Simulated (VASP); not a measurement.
A run of VASP 6.6.1 is set up as follows.

File INCAR:

```
  ALGO = Normal
  EDIFF = 1E-6
  ENCUT = 500
  GGA = PS
  GGA_COMPAT = False
  ISIF = 2
  ISMEAR = 0
  LASPH = True
  LCHARG = True
  LELF = True
  LREAL = False
  LVHAR = True
  LWAVE = False
  NBANDS = 14
  NELM = 120
  PREC = Accurate
  SIGMA = 0.3
```

File KPOINTS:

```
k-points
0
Gamma
  16 16 16
```

POSCAR

```
Bi
1.0
   -1.8974075549      1.8974075549      1.8974075549
    1.8974075549     -1.8974075549      1.8974075549
    1.8974075549      1.8974075549     -1.8974075549
Bi
1
Direct
    0.0000000000      0.0000000000      0.0000000000
```

Potentials or basis: VASP PAW PBE potentials, release 64 (Bi_d).

Launch:

```console
$ cat potpaw_PBE.64/Bi_d/POTCAR > POTCAR
$ mpirun -np 1 vasp_std > vasp.out
```

Task: What does it give for the pressure?

Result: 7.0 GPa.

Task: What does it give for the band gap on the k mesh?

Result: Zero (an odd number of electrons rules out a gap without spin polarisation).

Caveat: the cell stands under pressure; so wide a smearing shifts energies and pressures; the PAW data sets were made with another functional, which shifts forces and pressure a little; spin-orbit coupling is left out, which moves the levels of the heavy elements.

Run time: the PBEsol single point behind this took 26 s of wall time on one MPI rank of Intel Xeon 8481C. The host was shared, so the time is rough.
